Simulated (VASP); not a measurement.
Here is a VASP 6.6.1 calculation.

The input INCAR:

```
PREC     = Accurate       # precision mode
ENCUT    = 600            # plane-wave cutoff, eV
EDIFF    = 1E-6           # SCF threshold, eV
ISMEAR   = 0              # smearing method
SIGMA    = 0.1            # smearing width, eV
LREAL    = F              # projectors in reciprocal space
LASPH    = T              # aspherical terms in the spheres
NELM     = 120            # most SCF steps
ALGO     = Normal         # electronic algorithm
ISIF     = 2              # what is computed and relaxed
LWAVE    = F              # write WAVECAR
LCHARG   = T              # write CHGCAR
GGA      = PE             # functional
LELF     = T              # ELF
LVHAR    = T            
NBANDS   = 31             # bands
GGA_COMPAT= F
```

KPOINTS

```
regular mesh
0
Gamma
  6 6 2
```

File POSCAR:

```
BeCd2S3
1.0
    3.9323895892      0.0000000000      0.0000000000
   -1.9661947946      3.4055492819      0.0000000000
    0.0000000000      0.0000000000      9.8582874536
Be Cd S
1 2 3
Direct
    0.0000000000      0.0000000000      0.0060357545
    0.6666666667      0.3333333333      0.6884540420
    0.3333333333      0.6666666667      0.3228836278
    0.3333333333      0.6666666667      0.5774523233
    0.0000000000      0.0000000000      0.2148182889
    0.6666666667      0.3333333333      0.9453559634
```

Potentials or basis: VASP PAW PBE potentials, release 64 (Be, Cd, S).

Launch:

```console
$ cat potpaw_PBE.64/Be/POTCAR potpaw_PBE.64/Cd/POTCAR potpaw_PBE.64/S/POTCAR > POTCAR
$ mpirun -np 1 vasp_std > vasp.out
```

(1) Estimate the pressure.

(2) Estimate the largest force.

## Answers

(1) 0.2 GPa.

(2) 0.044 eV/Å.

Run time: the PBE single point behind this (6 atoms in its input) took 2.2 min of wall time on one MPI rank of Intel Xeon 8259CL. The host was shared with other jobs.
